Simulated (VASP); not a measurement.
Here is a VASP 6.6.1 calculation.

File INCAR:

```
SYSTEM = MnSi
  PREC = Accurate
  ENCUT = 520
  EDIFF = 1E-6
  ISMEAR = 0
  SIGMA = 0.05
  LREAL = .False.
  LASPH = .True.
  NELM = 60
  ALGO = Fast
  ISIF = 2
  LWAVE = .False.
  LCHARG = .False.
  GGA = PE
  IBRION = 2
  NSW = 60
  EDIFFG = -0.01
```

The input KPOINTS:

```
regular mesh
0
Gamma
  8 8 8
  0 0 0
```

The input POSCAR:

```
MnSi
1.0
    4.4365557759      0.0000000000      0.0000000000
    0.0000000000      4.4365557759      0.0000000000
    0.0000000000      0.0000000000      4.4365557759
Mn Si
4 4
Direct
    0.1377700686      0.1377700686      0.1377700686
    0.3622299314      0.8622299314      0.6377700686
    0.6377700686      0.3622299314      0.8622299314
    0.8622299314      0.6377700686      0.3622299314
    0.8458238780      0.8458238780      0.8458238780
    0.6541761220      0.1541761220      0.3458238780
    0.3458238780      0.6541761220      0.1541761220
    0.1541761220      0.3458238780      0.6541761220
```

Potentials or basis: VASP PAW PBE potentials, release 64 (Mn_pv, Si).

The run is started by

```bash
$ cat potpaw_PBE.64/Mn_pv/POTCAR potpaw_PBE.64/Si/POTCAR > POTCAR
$ mpirun -np 1 vasp_std > vasp.out
```

Question: Predict the energy gained by relaxing.

Answer: 0.1 meV/atom.

Question: Predict the band gap on the k mesh.

Answer: Zero (bands 34 and 35 overlap by 0.52 eV).

Forces on the atoms (eV/Å):
```
Mn   0.002  0.002  0.002
Mn  -0.002 -0.002  0.002
Mn   0.002 -0.002 -0.002
Mn  -0.002  0.002 -0.002
Si   0.001  0.001  0.001
Si  -0.001 -0.001  0.001
Si   0.001 -0.001 -0.001
Si  -0.001  0.001 -0.001
```

Caveat: the run has no spin polarisation. Spin polarisation is off, so any magnetic state and its effect on volume and gap are missing.

The PBE relaxation behind this (8 atoms in its input) took 5.2 min on one MPI rank of virtual AMD Turin. The host was shared, so the time is rough.
